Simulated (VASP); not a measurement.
# DyMgF (P4/nmm) in VASP: single point with PBE

Aim: the single point of DyMgF with PBE.

Program: VASP 6.6.1. These are calculated values, not measurements. Logs are shortened: lines on timing, memory, paths and dates and some standing lists are left out, and cuts for length are marked.

## (1) The cell of the first run

It takes space group P4/nmm (No. 129, tetragonal). The conventional cell has a = 3.491 Å, b = 3.491 Å, c = 10.344 Å, α = 90.00°, β = 90.00°, γ = 90.00°. Dy (site symmetry 4mm) has 8 Dy at 3.49 to 3.53 Å and 4 Mg at 3.67 Å and 4 F at 4.28 Å within 4.6 Å. Mg (site symmetry 4mm) has 4 F at 2.12 Å within 2.8 Å. F (site symmetry -4m2) has 4 Mg at 2.12 Å and 4 F at 2.47 Å within 2.8 Å.

## (2) Single point, PBE

Input file POSCAR:

```
DyMgF
1.0
    3.4910338943      0.0000000000      0.0000000000
    0.0000000000      3.4910338943      0.0000000000
    0.0000000000      0.0000000000     10.3439256866
Dy Mg F
2 2 2
Direct
    0.0000000000      0.5000000000      0.3778108790
    0.5000000000      0.0000000000      0.6221891210
    0.0000000000      0.5000000000      0.8841791405
    0.5000000000      0.0000000000      0.1158208595
    0.0000000000      0.0000000000      0.0000000000
    0.5000000000      0.5000000000      0.0000000000
```

Input file INCAR.step1:

```
ALGO = Normal
EDIFF = 1E-6
ENCUT = 520
GGA = PE
GGA_COMPAT = F
ISIF = 2
ISMEAR = 0
LASPH = T
LCHARG = T
LMAXMIX = 6
LORBIT = 11
LREAL = F
LWAVE = F
NBANDS = 27
NEDOS = 2001
NELM = 200
PREC = Accurate
SIGMA = 0.1
```

Input file KPOINTS.step1:

```
k-points
0
Gamma
  10 10 4
```

Input file INCAR.step2:

```
ALGO = Normal
EDIFF = 1E-6
ENCUT = 520
GGA = PE
GGA_COMPAT = F
ICHARG = 11
ISIF = 2
ISMEAR = -5
LASPH = T
LCHARG = F
LMAXMIX = 6
LORBIT = 10
LREAL = F
LWAVE = F
NBANDS = 27
NEDOS = 1001
NELM = 200
PREC = Accurate
SIGMA = 0.1
```

Input file KPOINTS.step2:

```
k-points
0
Gamma
  15 15 6
```

Potentials or basis: VASP PAW PBE potentials, release 64 (Dy_3, Mg, F), 4f in core.

Command:

```sh
cat potpaw_PBE.64/Dy_3/POTCAR potpaw_PBE.64/Mg/POTCAR potpaw_PBE.64/F/POTCAR > POTCAR
cp INCAR.step1 INCAR
cp KPOINTS.step1 KPOINTS
mpirun -np 1 vasp_std > vasp.out
cp INCAR.step2 INCAR
cp KPOINTS.step2 KPOINTS
mpirun -np 1 vasp_std > vasp.out
```

OUTCAR:

```text
EDIFF = 1E-6
   ENCUT = 520
   GGA = PE
   ICHARG = 11
   ISIF = 2
   ISMEAR = -5
   LASPH = T
   LORBIT = 10
   LREAL = F
   NELM = 200
   PREC = Accurate

 ion  position               nearest neighbor table
   1  0.000  0.500  0.378-   2 3.53   2 3.53   2 3.53   2 3.53   4 3.67   4 3.67   4 3.67   4 3.67

   2  0.500  0.000  0.622-   1 3.53   1 3.53   1 3.53   1 3.53   3 3.67   3 3.67   3 3.67   3 3.67

   3  0.000  0.500  0.884-   5 2.12   6 2.12   5 2.12   6 2.12   4 3.44   4 3.44   4 3.44   4 3.44
                             2 3.67   2 3.67   2 3.67   2 3.67
   4  0.500  0.000  0.116-   5 2.12   6 2.12   6 2.12   5 2.12   3 3.44   3 3.44   3 3.44   3 3.44
                             1 3.67   1 3.67   1 3.67   1 3.67
   5  0.000  0.000  0.000-   3 2.12   4 2.12   3 2.12   4 2.12
   6  0.500  0.500  0.000-   3 2.12   4 2.12   4 2.12   3 2.12

  LATTYP: Found a simple tetragonal cell.
 ALAT       =     3.4910338943
 C/A-ratio  =     2.9629977823

  Lattice vectors:

 A1 = (   3.4910338943,   0.0000000000,   0.0000000000)
 A2 = (   0.0000000000,   3.4910338943,   0.0000000000)
 A3 = (   0.0000000000,   0.0000000000,  10.3439256866)

Analysis of symmetry for initial positions (statically):
=====================================================================
 Subroutine PRICEL returns:
 Original cell was already a primitive cell.

 Routine SETGRP: Setting up the symmetry group for a
 simple tetragonal supercell.

 Subroutine GETGRP returns: Found 16 space group operations
 (whereof  8 operations were pure point group operations)
 out of a pool of 16 trial point group operations.

The static configuration has the point symmetry D_2d.
 The point group associated with its full space group is D_4h.

Analysis of symmetry for dynamics (positions and initial velocities):
=====================================================================
 Subroutine PRICEL returns:
 Original cell was already a primitive cell.

 Routine SETGRP: Setting up the symmetry group for a
 simple tetragonal supercell.

 Subroutine GETGRP returns: Found 16 space group operations
 (whereof  8 operations were pure point group operations)
 out of a pool of 16 trial point group operations.

The dynamic configuration has the point symmetry D_2d.
[... 119 lines left out ...]
   TEBEG  =    0.0;   TEEND  =   0.0 temperature during run
   PSTRESS=    0.0 pullay stress
   NELECT =      36.0000    total number of electrons
   NUPDOWN=      -1.0000    fix difference up-down
   EMIN   =  10.00;   EMAX   =-10.00  energy-range for DOS
   EFERMI =   0.00;   METHOD = LEGACY
   ISMEAR =    -5;   SIGMA  =   0.10  broadening in eV -4-tet -1-fermi 0-gaus
   EFERMI_NEDOS =   21; number of points for ismear=-14 and -15
   IALGO  =     38    algorithm
   IMIX   =      4    mixing-type and parameters
     AMIX     =   0.40;   BMIX     =  1.00
     AMIX_MAG =   1.60;   BMIX_MAG =  1.00
  volume/ion in A,a.u.               =      21.01       141.79
  Fermi-wavevector in a.u.,A,eV,Ry     =   1.078064  2.037245 15.812986  1.162222
  Thomas-Fermi vector in A             =   2.213992
   LORBIT       =     10    0 simple, 1 ext, 2 COOP (PROOUT), +10 PAW based schemes
   GGA     = PE    functional components
   LHFCALC =     F    Hartree Fock is set to
   AEXX    =    0.0000 exact exchange contribution
   IVDW    =     0    specifies the selected vdW correction
   LEPSILON=     F    determine dielectric tensor
   LRPA    =     F    only Hartree local field effects (RPA)
 non-spin polarized calculation
 Fermi weights with tetrahedron method with Bloechl corrections
  energy-cutoff  :      520.00
  volume of cell :      126.06
 maximum number of plane-waves:      3435
 NGX is ok and might be reduce to    28

 number of electron      36.0000008 magnetization

 Free energy of the ion-electron system (eV)
  ---------------------------------------------------
  ext. energy  EPLUGINS =         0.00000000
  ---------------------------------------------------
  free energy    TOTEN  =       -25.34387937 eV

  energy without entropy =      -25.34387937  energy(sigma->0) =      -25.34387937

 E-fermi :   3.0970     XC(G=0):  -9.3300

 val. band max:        3.1139833293   @ k =   0.3333   0.0667   0.3333
 cond. band min:       3.1044024744   @ k =   0.2667   0.1333   0.3333
 fundamental gap:     -0.0095808549
 Fermi energy:         3.0969760490

 k-point     1 :       0.0000    0.0000    0.0000
  band No.  band energies     occupation
      1     -23.2329      2.00000
      2     -21.9758      2.00000
      3     -20.3951      2.00000
      4     -20.0845      2.00000
      5     -20.0845      2.00000
      6     -20.0659      2.00000
[... 709 lines left out ...]
     26       7.5323      0.00000
     27       7.9120      0.00000

 [... further k-points ...]

------------------------ aborting loop because EDIFF is reached ----------------------------------------

  FORCE on cell =-STRESS in cart. coord.  units (eV):
  Direction    XX          YY          ZZ          XY          YZ          ZX
  --------------------------------------------------------------------------------------
  -------------------------------------------------------------------------------------
  Total       -0.0695568     -0.0695568      0.0200798      0.0000000      0.0000000      0.0000000
  in kB       -0.8840084     -0.8840084      0.2551978      0.0000000      0.0000000      0.0000000
  external PRESSURE =      -0.5042730 kB  Pullay stress =       0.0000000 kB

 VOLUME and BASIS-vectors are now :
 -----------------------------------------------------------------------------
  energy-cutoff  :      520.00
  volume of cell :      126.06
      direct lattice vectors                 reciprocal lattice vectors
     3.491033894  0.000000000  0.000000000     0.286448093  0.000000000  0.000000000
     0.000000000  3.491033894  0.000000000     0.000000000  0.286448093  0.000000000
     0.000000000  0.000000000 10.343925687     0.000000000  0.000000000  0.096675095

 POSITION                                       TOTAL-FORCE (eV/Angst)
 -----------------------------------------------------------------------------------
      0.00000      1.74552      3.90805        -0.000000      0.000000     -0.041209
      1.74552      0.00000      6.43588        -0.000000      0.000000      0.041209
      0.00000      1.74552      9.14588        -0.000000      0.000000      0.031494
      1.74552      0.00000      1.19804        -0.000000      0.000000     -0.031494
      0.00000      0.00000      0.00000         0.000000      0.000000      0.000000
      1.74552      1.74552      0.00000         0.000000     -0.000000      0.000000
 -----------------------------------------------------------------------------------
    total drift:                               -0.000000      0.000000     -0.000000

  FREE ENERGIE OF THE ION-ELECTRON SYSTEM (eV)
  ---------------------------------------------------
  free  energy   TOTEN  =       -25.3438793685 eV

  energy  without entropy=      -25.3438793685  energy(sigma->0) =      -25.34387937

 total charge

# of ion       s       p       d       tot
------------------------------------------
    1        0.423   6.354   1.053   7.831
    2        0.423   6.354   1.053   7.831
    3        0.171   0.112   0.033   0.316
    4        0.171   0.112   0.033   0.316
    5        1.742   4.408   0.000   6.150
    6        1.742   4.408   0.000   6.150
--------------------------------------------------
tot          4.673  21.747   2.173  28.593
```

OSZICAR.step1:

```text
N       E                     dE             d eps       ncg     rms          rms(c)
DAV:   1     0.233200070597E+03    0.23320E+03   -0.15592E+04  3402   0.118E+03
DAV:   2     0.917776958593E+01   -0.22402E+03   -0.21403E+03  3562   0.359E+02
DAV:   3    -0.259108735296E+02   -0.35089E+02   -0.34287E+02  5116   0.930E+01
DAV:   4    -0.273417843716E+02   -0.14309E+01   -0.14199E+01  3996   0.182E+01
DAV:   5    -0.273878741310E+02   -0.46090E-01   -0.46040E-01  4594   0.364E+00    0.285E+01
DAV:   6    -0.253747002673E+02    0.20132E+01   -0.95700E+00  3781   0.140E+01    0.125E+01
DAV:   7    -0.253556069517E+02    0.19093E-01   -0.31637E-01  4358   0.353E+00    0.413E+00
DAV:   8    -0.253510836378E+02    0.45233E-02   -0.39398E-02  4118   0.136E+00    0.490E-01
DAV:   9    -0.253511804829E+02   -0.96845E-04   -0.42260E-03  4308   0.364E-01    0.159E-01
DAV:  10    -0.253510382514E+02    0.14223E-03   -0.12704E-03  4435   0.200E-01    0.111E-01
DAV:  11    -0.253510204894E+02    0.17762E-04   -0.17901E-04  3897   0.678E-02    0.249E-02
DAV:  12    -0.253510164167E+02    0.40727E-05   -0.40474E-05  4429   0.360E-02    0.668E-03
DAV:  13    -0.253510165056E+02   -0.88905E-07   -0.34267E-06  3969   0.105E-02
   1 F= -.25351017E+02 E0= -.25343508E+02  d E =-.150169E-01
```

Wall time 9.5 min (1 thread of Intel Xeon 6975P-C (Granite Rapids), shared host); peak memory 0.57 GiB.

What came out:

```yaml
Valence_electrons_inside_the_program's_atomic_spheres: Dy 7.83; Mg 0.32; F 6.15
```

Caveat: spin-orbit coupling is left out, which moves the levels of the heavy elements; the 4f electrons are frozen in the core, so they carry no moment and show no levels; the run has no spin polarisation. Spin polarisation is off, so any magnetic state and its effect on volume and gap are missing.
